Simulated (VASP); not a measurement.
Wanted: the native input for a VASP 6.6.1 run.

| Item | Value |
| --- | --- |
| Task | single point |
| Functional | PBE |
| Potentials or basis | VASP PAW PBE potentials, release 64 (Pb_d, Re, Fe) |
| Cutoff | 520 eV |
| k mesh | 3 × 3 × 5 |
| Occupations | fermi-dirac, width 0.1 eV |
| Spin | no spin polarisation |
| Dipole correction | no |
| Further INCAR settings | ALGO = Normal; EDIFF = 1e-06; NBANDS = 49 |

The structure of FeRe6Pb2 lies in POSCAR:

```
FeRe6Pb2
1.0
    7.1122460000      0.0000000000      0.0000000000
   -3.5561230000      6.1593900000      0.0000000000
    0.0000000000      0.0000000000      3.6588450000
Pb Re Fe
2 6 1
Direct
    0.3333000000      0.6667000000      0.0000000000
    0.6667000000      0.3333000000      0.0000000000
    0.2420000000      0.0000000000      0.0000000000
    0.7580000000      0.7580000000      0.0000000000
    0.0000000000      0.2420000000      0.0000000000
    0.5970000000      0.0000000000      0.5000000000
    0.4030000000      0.4030000000      0.5000000000
    0.0000000000      0.5970000000      0.5000000000
    0.0000000000      0.0000000000      0.5000000000
```

These files were run (other wordings do the same):

INCAR

```
PREC     = Accurate       # precision mode
ENCUT    = 520            # plane-wave cutoff, eV
EDIFF    = 1E-6           # SCF threshold, eV
ISMEAR   = -1             # smearing method
SIGMA    = 0.1            # smearing width, eV
LREAL    = F              # projectors in reciprocal space
LASPH    = T              # aspherical terms in the spheres
NELM     = 60             # most SCF steps
ALGO     = Normal         # electronic algorithm
ISIF     = 2              # what is computed and relaxed
LWAVE    = F              # write WAVECAR
LCHARG   = F              # write CHGCAR
GGA      = PE             # functional
NBANDS   = 49             # bands
```

KPOINTS

```
Automatic mesh
0
Gamma
  3 3 5
```

Potentials or basis: VASP PAW PBE potentials, release 64 (Pb_d, Re, Fe).

Run with:

```sh
$ cat potpaw_PBE.64/Pb_d/POTCAR potpaw_PBE.64/Re/POTCAR potpaw_PBE.64/Fe/POTCAR > POTCAR
$ mpirun -np 1 vasp_std > vasp.out
```

Results of the run:

```
Pressure               : -14.1 GPa
Largest force          : 2.792 eV/Å
Band gap on the k mesh : zero (bands 39 and 40 overlap by 0.28 eV)
```

Caveat: the cell stands under tension; spin-orbit coupling is left out, which moves the levels of the heavy elements; the run has no spin polarisation; forces of over 1 eV/Å act on the atoms, so gaps and moduli don't describe the material at rest.

It took 5.1 min on 1 thread of Intel(R) Xeon(R) Platinum 8375C CPU @ 2.90GHz (Ice Lake), on a shared host, peak memory 0.32 GiB.
